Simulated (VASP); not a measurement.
# Si16B (a cell with a defect) in VASP: single point with PBEsol

Aim: the single point of Si16B (a cell with a defect) with PBEsol.

Program: VASP 6.6.1. These are calculated values, not measurements. Logs are shortened: lines on timing, memory, paths and dates and some standing lists are left out, and cuts for length are marked.

### Step 1. The cell of the first run

The cell holds a defect, 17 atoms: a = 7.679 Å, b = 7.679 Å, c = 7.679 Å, α = 60.00°, β = 60.00°, γ = 60.00°.

### Step 2. Single point, PBEsol, collinear spin

Contents of INCAR:

```
PREC = Accurate
ENCUT = 520
EDIFF = 1E-6
ISMEAR = 0
SIGMA = 0.02
LREAL = Auto
LASPH = T
NELM = 150
ALGO = Normal
ISIF = 2
LWAVE = F
LCHARG = F
ISPIN = 2
MAGMOM = 0 0 0 0 0 0 0 0 0 0 0 0 0 0 0 0 1
LORBIT = 11
GGA = PS
NBANDS = 52
```

Contents of KPOINTS:

```
Automatic mesh
0
Gamma
  2 2 2
```

Contents of POSCAR:

```
Si16B
1.0
    0.0000000000      5.4300000000      5.4300000000
    5.4300000000      0.0000000000      5.4300000000
    5.4300000000      5.4300000000      0.0000000000
Si B
16 1
Direct
   -0.0008603756     -0.0023890741     -0.0036132572
    0.1279675290      0.1144134149      0.1265029654
   -0.0003874108     -0.0002561161      0.5018916517
    0.1344288968      0.1296727016      0.6152357552
   -0.0031998762      0.4880136856      0.0076582754
    0.1345443840      0.6190815416      0.1124489769
    0.0019784724      0.5140499381      0.4960373013
    0.1348067318      0.6251307457      0.6352884953
    0.5028804229     -0.0066971683      0.0000874169
    0.6267147551      0.1215756866      0.1222955842
    0.5084353948     -0.0009465276      0.4957545970
    0.6272910555      0.1234628774      0.6258511192
    0.5073290634      0.4948448060     -0.0026280307
    0.6252486353      0.6188461022      0.1281881437
    0.5070010246      0.4964076417      0.5007687787
    0.6256273842      0.6264617541      0.6247461223
    0.1753562128      0.7985698906      0.7711297048
```

Potentials or basis: VASP PAW PBE potentials, release 64 (Si, B).

Started as:

```bash
> cat potpaw_PBE.64/Si/POTCAR potpaw_PBE.64/B/POTCAR > POTCAR
> mpirun -np 1 vasp_std > vasp.out
```

OUTCAR:

```text
PREC = Accurate
   ENCUT = 520
   EDIFF = 1E-6
   ISMEAR = 0
   LREAL = Auto
   LASPH = T
   NELM = 150
   ISIF = 2
   ISPIN = 2
   LORBIT = 11
   GGA = PS

 ion  position               nearest neighbor table
   1  0.999  0.998  0.996-  17 2.32  10 2.34   2 2.36   6 2.37   4 2.39
   2  0.128  0.114  0.127-   5 2.34   9 2.35   3 2.35   1 2.36
   3  1.000  1.000  0.502-  12 2.33   8 2.35   2 2.35   4 2.37  17 2.45
   4  0.134  0.130  0.615-  17 2.13  11 2.35   3 2.37   1 2.39   7 2.41
   5  0.997  0.488  0.008-  14 2.33   8 2.34   2 2.34   6 2.35
   6  0.135  0.619  0.112-  17 2.21  13 2.34   5 2.35   1 2.37   7 2.41
   7  0.002  0.514  0.496-  16 2.36   8 2.41   6 2.41   4 2.41
   8  0.135  0.625  0.635-  17 2.26  15 2.34   5 2.34   3 2.35   7 2.41
   9  0.503  0.993  0.000-  12 2.35  10 2.35  14 2.35   2 2.35
  10  0.627  0.122  0.122-   1 2.34  13 2.34  11 2.34   9 2.35
  11  0.508  0.999  0.496-  16 2.34  12 2.34  10 2.34   4 2.35
  12  0.627  0.123  0.626-   3 2.33  15 2.34  11 2.34   9 2.35
  13  0.507  0.495  0.997-  16 2.34  14 2.34   6 2.34  10 2.34
  14  0.625  0.619  0.128-   5 2.33  15 2.34  13 2.34   9 2.35
  15  0.507  0.496  0.501-   8 2.34  14 2.34  16 2.34  12 2.34
  16  0.626  0.626  0.625-  11 2.34  13 2.34  15 2.34   7 2.36
  17  0.175  0.799  0.771-   4 2.13   6 2.21   8 2.26   1 2.32   3 2.45

  LATTYP: Found a face centered cubic cell.
 ALAT       =    10.8600000000

  Lattice vectors:

 A1 = (   0.0000000000,   5.4300000000,   5.4300000000)
 A2 = (   5.4300000000,   0.0000000000,   5.4300000000)
 A3 = (   5.4300000000,   5.4300000000,   0.0000000000)

Analysis of symmetry for initial positions (statically):
=====================================================================
 Subroutine PRICEL returns:
 Original cell was already a primitive cell.

 Routine SETGRP: Setting up the symmetry group for a
 face centered cubic supercell.

 Subroutine GETGRP returns: Found  1 space group operations
 (whereof  1 operations were pure point group operations)
 out of a pool of 48 trial point group operations.

The static configuration has the point symmetry C_1 .

Analysis of symmetry for dynamics (positions and initial velocities):
=====================================================================
 Subroutine PRICEL returns:
 Original cell was already a primitive cell.

 Routine SETGRP: Setting up the symmetry group for a
 face centered cubic supercell.

 Subroutine GETGRP returns: Found  1 space group operations
 (whereof  1 operations were pure point group operations)
 out of a pool of 48 trial point group operations.

The dynamic configuration has the point symmetry C_1 .

Analysis of structural, dynamic, and magnetic symmetry:
=====================================================================
 Subroutine PRICEL returns:
 Original cell was already a primitive cell.

 Routine SETGRP: Setting up the symmetry group for a
 face centered cubic supercell.

 Subroutine GETGRP returns: Found  1 space group operations
 (whereof  1 operations were pure point group operations)
 out of a pool of 48 trial point group operations.

The overall configuration has the point symmetry C_1 .

 Subroutine INISYM returns: Found  1 space group operations
 (whereof  1 operations are pure point group operations),
 and found     1 'primitive' translations

----------------------------------------------------------------------------------------

                                     Primitive cell

  volume of cell :     320.2060

  direct lattice vectors                    reciprocal lattice vectors
     0.000000000  5.430000000  5.430000000    -0.092081031  0.092081031  0.092081031
     5.430000000  0.000000000  5.430000000     0.092081031 -0.092081031  0.092081031
     5.430000000  5.430000000  0.000000000     0.092081031  0.092081031 -0.092081031

  length of vectors
     7.679179644  7.679179644  7.679179644     0.159489025  0.159489025  0.159489025

  position of ions in fractional coordinates (direct lattice)
     0.999139624  0.997610926  0.996386743
     0.127967529  0.114413415  0.126502965
     0.999612589  0.999743884  0.501891652
     0.134428897  0.129672702  0.615235755
     0.996800124  0.488013686  0.007658275
     0.134544384  0.619081542  0.112448977
[... 9 lines left out ...]
     0.625627384  0.626461754  0.624746122
     0.175356213  0.798569891  0.771129705

  ion indices of the primitive-cell ions
   primitive index   ion index
                 1           1
                 2           2
                 3           3
                 4           4
                 5           5
                 6           6
[... 9 lines left out ...]
                16          16
                17          17

----------------------------------------------------------------------------------------

 KPOINTS: Automatic mesh

Automatic generation of k-mesh.
 Grid dimensions read from file:
 generate k-points for:    2    2    2

 Generating k-lattice:

  Cartesian coordinates                     Fractional coordinates (reciprocal lattice)
    -0.046040516  0.046040516  0.046040516     0.500000000  0.000000000  0.000000000
     0.046040516 -0.046040516  0.046040516     0.000000000  0.500000000  0.000000000
     0.046040516  0.046040516 -0.046040516     0.000000000  0.000000000  0.500000000

  Length of vectors
     0.079744512  0.079744512  0.079744512

  Shift w.r.t. Gamma in fractional coordinates (k-lattice)
     0.000000000  0.000000000  0.000000000

 Subroutine IBZKPT returns following result:
 ===========================================

 Found      8 irreducible k-points:

 Following reciprocal coordinates:
            Coordinates               Weight
  0.000000  0.000000  0.000000      1.000000
  0.500000  0.000000  0.000000      1.000000
  0.000000  0.500000  0.000000      1.000000
  0.000000  0.000000  0.500000      1.000000
  0.500000  0.500000  0.500000      1.000000
  0.500000  0.500000  0.000000      1.000000
  0.000000  0.500000  0.500000      1.000000
  0.500000  0.000000  0.500000      1.000000
   k-points           NKPTS =      8   k-points in BZ     NKDIM =      8   number of bands    NBANDS=     52
   number of dos      NEDOS =    301   number of ions     NIONS =     17
   total plane-waves  NPLWV = 216000
   dimension x,y,z NGX =    60 NGY =   60 NGZ =   60
   dimension x,y,z NGXF=   120 NGYF=  120 NGZF=  120
   ions per type =              16   1
   NGX,Y,Z   is equivalent  to a cutoff of  12.99, 12.99, 12.99 a.u.
   NGXF,Y,Z  is equivalent  to a cutoff of  25.98, 25.98, 25.98 a.u.
 SYSTEM =  unknown system
   PREC   = accura    normal or accurate (medium, high low for compatibility)
   ISTART =      0    job   : 0-new  1-cont  2-samecut
   ICHARG =      2    charge: 1-file 2-atom 10-const
   ISPIN  =      2    spin polarized calculation?
   LNONCOLLINEAR =      F non collinear calculations
   LSORBIT =      F    spin-orbit coupling
   LASPH  =      T    aspherical Exc in radial PAW
   ENCUT  =  520.0 eV  38.22 Ry    6.18 a.u.  14.28 14.28 14.28*2*pi/ulx,y,z
   NELM   =    150;   NELMIN=  2; NELMDL= -5     # of ELM steps
   EDIFF  = 0.1E-05   stopping-criterion for ELM
   LREAL  =      T    real-space projection
   EDIFFG = 0.1E-04   stopping-criterion for IOM
   NSW    =      0    number of steps for IOM
   IBRION =     -1    ionic relax: 0-MD 1-quasi-New 2-CG
   NFREE  =      0    steps in history (QN), initial steepest desc. (CG)
   ISIF   =      2    stress and relaxation
   ISYM   =      2    0-nonsym 1-usesym 2-fastsym
   POTIM  = 0.5000    time-step for ionic-motion
   TEBEG  =    0.0;   TEEND  =   0.0 temperature during run
   PSTRESS=    0.0 pullay stress
   NELECT =      67.0000    total number of electrons
   NUPDOWN=      -1.0000    fix difference up-down
   EMIN   =  10.00;   EMAX   =-10.00  energy-range for DOS
   EFERMI =   0.00;   METHOD = LEGACY
   ISMEAR =     0;   SIGMA  =   0.02  broadening in eV -4-tet -1-fermi 0-gaus
   EFERMI_NEDOS =   21; number of points for ismear=-14 and -15
   IALGO  =     38    algorithm
   IMIX   =      4    mixing-type and parameters
     AMIX     =   0.40;   BMIX     =  1.00
     AMIX_MAG =   1.60;   BMIX_MAG =  1.00
  volume/ion in A,a.u.               =      18.84       127.11
  Fermi-wavevector in a.u.,A,eV,Ry     =   0.971904  1.836632 12.852022  0.944597
  Thomas-Fermi vector in A             =   2.102159
   LORBIT       =     11    0 simple, 1 ext, 2 COOP (PROOUT), +10 PAW based schemes
   GGA     = PS    functional components
   LHFCALC =     F    Hartree Fock is set to
   AEXX    =    0.0000 exact exchange contribution
   IVDW    =     0    specifies the selected vdW correction
   LEPSILON=     F    determine dielectric tensor
   LRPA    =     F    only Hartree local field effects (RPA)
 spin polarized calculation
 Gauss-broadening in eV      SIGMA  =   0.02
  energy-cutoff  :      520.00
  volume of cell :      320.21
 maximum number of plane-waves:      8646
 NGX is ok and might be reduce to    60

 number of electron      67.0000000 magnetization      -0.0001438

 number of electron      67.0000000 magnetization       0.0000764

 Free energy of the ion-electron system (eV)
  ---------------------------------------------------
  ext. energy  EPLUGINS =         0.00000000
  ---------------------------------------------------
  free energy    TOTEN  =       -94.35770119 eV

  energy without entropy =      -94.35770119  energy(sigma->0) =      -94.35770119

 E-fermi :   6.3408     XC(G=0):  -9.7079

 val. band max:        6.2276726995   @ k =   0.5000   0.5000   0.5000
 cond. band min:       6.4373383736   @ k =   0.5000   0.5000   0.0000
 fundamental gap:      0.2096656741
 Fermi energy:         6.3408413875

 spin component 1

 k-point     1 :       0.0000    0.0000    0.0000
  band No.  band energies     occupation
      1      -6.4023      1.00000
      2      -4.2214      1.00000
      3      -3.9456      1.00000
      4      -3.8992      1.00000
      5      -3.6593      1.00000
      6      -2.5697      1.00000
[... 373 lines left out ...]
     44       9.7194      0.00000
     45      10.1454      0.00000
 Fermi energy:         6.3408413875

 spin component 2

 k-point     1 :       0.0000    0.0000    0.0000
  band No.  band energies     occupation
      1      -6.4023      1.00000
      2      -4.2214      1.00000
      3      -3.9456      1.00000
      4      -3.8992      1.00000
      5      -3.6593      1.00000
      6      -2.5697      1.00000
[... 373 lines left out ...]
     44       9.7194      0.00000
     45      10.1454      0.00000
 [bands above 45 left out]

------------------------ aborting loop because EDIFF is reached ----------------------------------------

  FORCE on cell =-STRESS in cart. coord.  units (eV):
  Direction    XX          YY          ZZ          XY          YZ          ZX
  --------------------------------------------------------------------------------------
  -------------------------------------------------------------------------------------
  Total        2.5784815      2.4665523      2.6379610     -1.0666266      0.6279673     -0.6391294
  in kB       12.9016457     12.3415987     13.1992566     -5.3369547      3.1420866     -3.1979369
  external PRESSURE =      12.8141670 kB  Pullay stress =       0.0000000 kB

 VOLUME and BASIS-vectors are now :
 -----------------------------------------------------------------------------
  energy-cutoff  :      520.00
  volume of cell :      320.21
      direct lattice vectors                 reciprocal lattice vectors
     0.000000000  5.430000000  5.430000000    -0.092081031  0.092081031  0.092081031
     5.430000000  0.000000000  5.430000000     0.092081031 -0.092081031  0.092081031
     5.430000000  5.430000000  0.000000000     0.092081031  0.092081031 -0.092081031

 POSITION                                       TOTAL-FORCE (eV/Angst)
 -----------------------------------------------------------------------------------
     10.82741     10.83571     10.84236        -0.011954      0.002100     -0.007057
      1.30818      1.38177      1.31613         0.003688     -0.004550      0.002055
      8.15388      8.15317     10.85651        -0.001319      0.005056     -0.002355
      4.04485      4.07068      1.43407         0.013099     -0.005406      0.012227
      2.69150      5.45421      8.06254         0.003300      0.001727      0.002223
      3.97221      1.34117      4.09219         0.003220      0.001317     -0.004453
[... 9 lines left out ...]
      6.79406      6.78953      6.79884         0.003509     -0.002491     -0.010883
      8.52347      5.13942      5.28842        -0.002145      0.001388      0.004552
 -----------------------------------------------------------------------------------
    total drift:                               -0.009574      0.004981     -0.002755

  FREE ENERGIE OF THE ION-ELECTRON SYSTEM (eV)
  ---------------------------------------------------
  free  energy   TOTEN  =       -94.3577011889 eV

  energy  without entropy=      -94.3577011889  energy(sigma->0) =      -94.35770119

 total charge

# of ion       s       p       d       tot
------------------------------------------
    1        0.754   0.916   0.000   1.670
    2        0.757   0.933   0.000   1.690
    3        0.756   0.918   0.000   1.674
    4        0.743   0.935   0.000   1.678
    5        0.759   0.930   0.000   1.688
    6        0.741   0.936   0.000   1.677
[... 9 lines left out ...]
   16        0.745   0.946   0.000   1.692
   17        0.790   0.841   0.000   1.630
--------------------------------------------------
tot         12.776  15.845   0.000  28.621

 magnetization (x)

# of ion       s       p       d       tot
------------------------------------------
    1       -0.000  -0.000   0.000  -0.000
    2        0.000   0.000   0.000   0.000
    3       -0.000  -0.000   0.000  -0.000
    4       -0.000  -0.000   0.000  -0.000
    5       -0.000  -0.000   0.000  -0.000
    6       -0.000  -0.000   0.000  -0.000
[... 9 lines left out ...]
   16       -0.000  -0.000   0.000  -0.000
   17       -0.000  -0.000   0.000  -0.000
--------------------------------------------------
tot         -0.000  -0.000   0.000  -0.000
```

It took 14 min on 1 thread of Intel Xeon 8259CL, shared host; peak memory 0.7 GiB.

Results:

```yaml
Free_energy: -94.3577 eV
Pressure: 1.3 GPa
Largest_force: 0.019 eV/Å
Net_moment: 0.00 μB per cell
Valence_electrons_inside_the_program's_atomic_spheres: Si 1.67, 1.69, 1.68, 1.70 (each value once); B 1.63
```

Forces on the atoms (eV/Å):
```
Si  -0.012  0.002 -0.007
Si   0.004 -0.005  0.002
Si  -0.001  0.005 -0.002
Si   0.013 -0.005  0.012
Si   0.003  0.002  0.002
Si   0.003  0.001 -0.004
Si  -0.006  0.001  0.008
Si  -0.007  0.000 -0.012
Si   0.001  0.004 -0.005
Si   0.007 -0.001  0.006
Si  -0.004  0.002 -0.002
Si   0.000 -0.004  0.002
Si   0.003  0.000  0.005
Si  -0.006  0.002 -0.005
Si   0.001 -0.002  0.007
Si   0.004 -0.002 -0.011
B   -0.002  0.001  0.005
```

Levels at points of the mesh, in eV from the Fermi level:
Spin up:
| k point | band 30 | band 31 | band 32 | band 33 | band 34 | band 35 | band 36 | band 37 |
| --- | --- | --- | --- | --- | --- | --- | --- | --- |
| (0.00, 0.00, 0.00) | -1.50 | -0.87 | -0.46 | -0.38 | -0.23 | 0.16 | 0.19 | 0.25 |
| (0.50, 0.00, 0.00) | -1.25 | -1.18 | -1.13 | -1.09 | 0.18 | 0.83 | 1.03 | 1.05 |
| (0.00, 0.50, 0.00) | -1.29 | -1.25 | -1.08 | -0.92 | -0.27 | 0.41 | 0.99 | 1.10 |
| (0.00, 0.00, 0.50) | -1.25 | -1.21 | -1.14 | -0.98 | -0.16 | 0.40 | 1.01 | 1.04 |
| (0.50, 0.50, 0.50) | -1.23 | -1.21 | -1.13 | -1.03 | -0.11 | 0.37 | 1.02 | 1.06 |
| (0.50, 0.50, 0.00) | -1.76 | -1.72 | -1.68 | -0.62 | 0.10 | 0.64 | 1.23 | 1.36 |
| (0.00, 0.50, 0.50) | -1.83 | -1.72 | -1.68 | -0.60 | 0.19 | 0.69 | 1.18 | 1.31 |
| (0.50, 0.00, 0.50) | -1.82 | -1.71 | -1.68 | -0.61 | 0.14 | 0.66 | 1.19 | 1.33 |
Spin down:
```csv
k point,band 30,band 31,band 32,band 33,band 34,band 35,band 36,band 37
"(0.00, 0.00, 0.00)",-1.50,-0.87,-0.46,-0.38,-0.23,0.16,0.19,0.25
"(0.50, 0.00, 0.00)",-1.25,-1.18,-1.13,-1.09,0.18,0.83,1.03,1.05
"(0.00, 0.50, 0.00)",-1.29,-1.25,-1.08,-0.92,-0.27,0.41,0.99,1.10
"(0.00, 0.00, 0.50)",-1.25,-1.21,-1.14,-0.98,-0.16,0.40,1.01,1.04
"(0.50, 0.50, 0.50)",-1.23,-1.21,-1.13,-1.03,-0.11,0.37,1.02,1.06
"(0.50, 0.50, 0.00)",-1.76,-1.72,-1.68,-0.62,0.10,0.64,1.23,1.36
"(0.00, 0.50, 0.50)",-1.83,-1.72,-1.68,-0.60,0.19,0.69,1.18,1.31
"(0.50, 0.00, 0.50)",-1.82,-1.71,-1.68,-0.61,0.14,0.66,1.19,1.33
```

Caveat: the k points lie up to 0.50 Å⁻¹ apart; the PAW data sets were made with another functional, which shifts forces and pressure a little.
